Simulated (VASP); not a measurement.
Write the native input for VASP 6.6.1 that does the following.

* Task: single point
* Functional: PBE
* Potentials or basis: VASP PAW PBE potentials, release 64 (Ga_d, O)
* Cutoff: 600 eV
* k mesh: 10 × 10 × 6
* Occupations: gaussian, width 0.05 eV
* Spin: no spin polarisation
* Dipole correction: no
* Further INCAR settings: ALGO = Normal; EDIFF = 1e-06; NBANDS = 55

The structure of Ga2O3 lies in POSCAR:

```
Ga2O3
1.0
    6.2274305652     -1.5417565232      0.0112051300
    6.2274305652      1.5417565232      0.0112051300
   -1.4027234639      0.0000000000      5.5650018391
Ga O
4 6
Direct
    0.0899134338      0.0899134338      0.7947233214
    0.9100865662      0.9100865662      0.2052766786
    0.6585007298      0.6585007298      0.3141978958
    0.3414992702      0.3414992702      0.6858021042
    0.1634883771      0.1634883771      0.1092060624
    0.8365116229      0.8365116229      0.8907939376
    0.1737013129      0.1737013129      0.5643594349
    0.8262986871      0.8262986871      0.4356405651
    0.4960195696      0.4960195696      0.2566813611
    0.5039804304      0.5039804304      0.7433186389
```

This cell differs from its parent crystal: strain +0.000 along x and y, -0.025 along z.

One way to write it, as run:

INCAR

```
SYSTEM = Ga2O3
PREC     = Accurate       ! precision mode
ENCUT    = 600            ! plane-wave cutoff, eV
EDIFF    = 1E-6           ! SCF threshold, eV
ISMEAR   = 0              ! smearing method
SIGMA    = 0.05           ! smearing width, eV
LREAL    = .False.        ! projectors in reciprocal space
LASPH    = .True.         ! aspherical terms in the spheres
NELM     = 120            ! most SCF steps
ALGO     = Normal         ! electronic algorithm
ISIF     = 2              ! what is computed and relaxed
LWAVE    = .False.        ! write WAVECAR
LCHARG   = .False.        ! write CHGCAR
GGA      = PE             ! functional
NBANDS   = 55             ! bands
GGA_COMPAT= .False.      
KPAR     = 4
```

KPOINTS

```
regular mesh
0
Gamma
  10 10 6
  0 0 0
```

Potentials or basis: VASP PAW PBE potentials, release 64 (Ga_d, O).

The run is started by

```bash
$ cat potpaw_PBE.64/Ga_d/POTCAR potpaw_PBE.64/O/POTCAR > POTCAR
$ mpirun -np 4 vasp_std > vasp.out
```

Results of the run:

The pressure is 5.2 GPa. The largest force is 0.540 eV/Å and the band gap on the k mesh is 2.09 eV.

Caveat: the cell differs from its parent crystal (strain +0.000 along x and y, -0.025 along z); the stress differs along the axes, from 2 to 11 GPa.

Wall time 20 min on 4 MPI ranks on Oxide Virtual Turin-like Processor, on a shared host, peak memory 0.98 GiB a rank.
